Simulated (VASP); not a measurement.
Input of a VASP 6.6.1 run:

Contents of INCAR:

```
SYSTEM = Be3CdO4
PREC = Accurate ; ENCUT = 600
EDIFF = 1E-6 ; ISMEAR = 0
SIGMA = 0.15 ; LREAL = .FALSE.
LASPH = .TRUE. ; NELM = 120
ALGO = Normal ; ISIF = 2
LWAVE = .FALSE. ; LCHARG = .FALSE.
GGA = PE ; NBANDS = 31
GGA_COMPAT = .FALSE.
```

File KPOINTS:

```
Automatic mesh
0
G
  3 3 3
  0 0 0
```

File POSCAR:

```
Be3CdO4
1.0
    4.1943259111      0.0000000000      0.0000000000
    0.0000000000      4.1943259111      0.0000000000
    0.0000000000      0.0000000000      4.1943259111
Be Cd O
3 1 4
Direct
    0.5000000000      0.5000000000      0.0000000000
    0.5000000000      0.0000000000      0.5000000000
    0.0000000000      0.5000000000      0.5000000000
    0.0000000000      0.0000000000      0.0000000000
    0.7137564820      0.2862435180      0.7137564820
    0.7137564820      0.7137564820      0.2862435180
    0.2862435180      0.2862435180      0.2862435180
    0.2862435180      0.7137564820      0.7137564820
```

Potentials or basis: VASP PAW PBE potentials, release 64 (Be, Cd, O).

The run is started by

```sh
$ cat potpaw_PBE.64/Be/POTCAR potpaw_PBE.64/Cd/POTCAR potpaw_PBE.64/O/POTCAR > POTCAR
$ mpirun -np 1 vasp_std > vasp.out
```

**Question.** What does it give for the largest force?

**Answer.** 0.053 eV/Å.

**Question.** Estimate the pressure.

**Answer.** 0.2 GPa.

**Question.** Predict the band gap on the k mesh.

**Answer.** 2.91 eV.

Forces on the atoms (eV/Å):
```
Be   0.000  0.000  0.000
Be   0.000  0.000  0.000
Be   0.000  0.000  0.000
Cd   0.000  0.000  0.000
O   -0.031  0.031 -0.031
O   -0.031 -0.031  0.031
O    0.031  0.031  0.031
O    0.031 -0.031 -0.031
```

Caveat: the k points lie up to 0.50 Å⁻¹ apart.

Time and hardware: the PBE single point behind this (8 atoms in its input) took 14 s of wall time on one MPI rank of Intel Xeon (Emerald Rapids). The host was shared, so the time is rough.
